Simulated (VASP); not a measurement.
Set up this calculation in VASP 6.6.1, as the native input.

```
Task                   : single point
Functional             : PBEsol
Potentials or basis    : VASP PAW PBE potentials, release 64 (Zr_sv, O)
Cutoff                 : 600 eV
k mesh                 : 3 × 3 × 3
Occupations            : gaussian, width 0.01 eV
Spin                   : no spin polarisation
Dipole correction      : no
Further INCAR settings : ALGO = Normal; EDIFF = 1e-06; NBANDS = 33
```

The structure of ZrO2 lies in POSCAR:

```
ZrO2
1.0
   -2.0069462706      2.0069462706      5.3475288955
    2.0069462706     -2.0069462706      5.3475288955
    2.0069462706      2.0069462706     -5.3475288955
Zr O
2 4
Direct
    0.7500000000      0.2500000000      0.5000000000
    0.0000000000      0.0000000000      0.0000000000
    0.5486260731      0.0486260731      0.5000000000
    0.7986260731      0.7986260731      0.0000000000
    0.2013739269      0.2013739269      0.0000000000
    0.9513739269      0.4513739269      0.5000000000
```

One way to write it, as run:

INCAR

```
SYSTEM = ZrO2
PREC = Accurate
ENCUT = 600
EDIFF = 1E-6
ISMEAR = 0
SIGMA = 0.01
LREAL = .FALSE.
LASPH = .TRUE.
NELM = 120
ALGO = Normal
ISIF = 2
LWAVE = .FALSE.
LCHARG = .FALSE.
GGA = PS
NBANDS = 33
GGA_COMPAT = .FALSE.
```

KPOINTS

```
regular mesh
0
G
  3 3 3
  0 0 0
```

Potentials or basis: VASP PAW PBE potentials, release 64 (Zr_sv, O).

The run is started by

```sh
$ cat potpaw_PBE.64/Zr_sv/POTCAR potpaw_PBE.64/O/POTCAR > POTCAR
$ mpirun -np 1 vasp_std > vasp.out
```

It gave:

| Quantity | Value |
| --- | --- |
| Pressure | -2.1 GPa |
| Largest force | 0.035 eV/Å |
| Band gap on the k mesh | 3.91 eV (least direct gap 4.15 eV) |

Caveat: the k points lie up to 0.56 Å⁻¹ apart; the PAW data sets were made with another functional, which shifts forces and pressure a little; an odd mesh through Γ misses points on the zone boundary, where band edges can lie.

It took 78 s on 1 thread of Intel Xeon 8259CL, with other jobs on the host, peak memory 0.32 GiB.
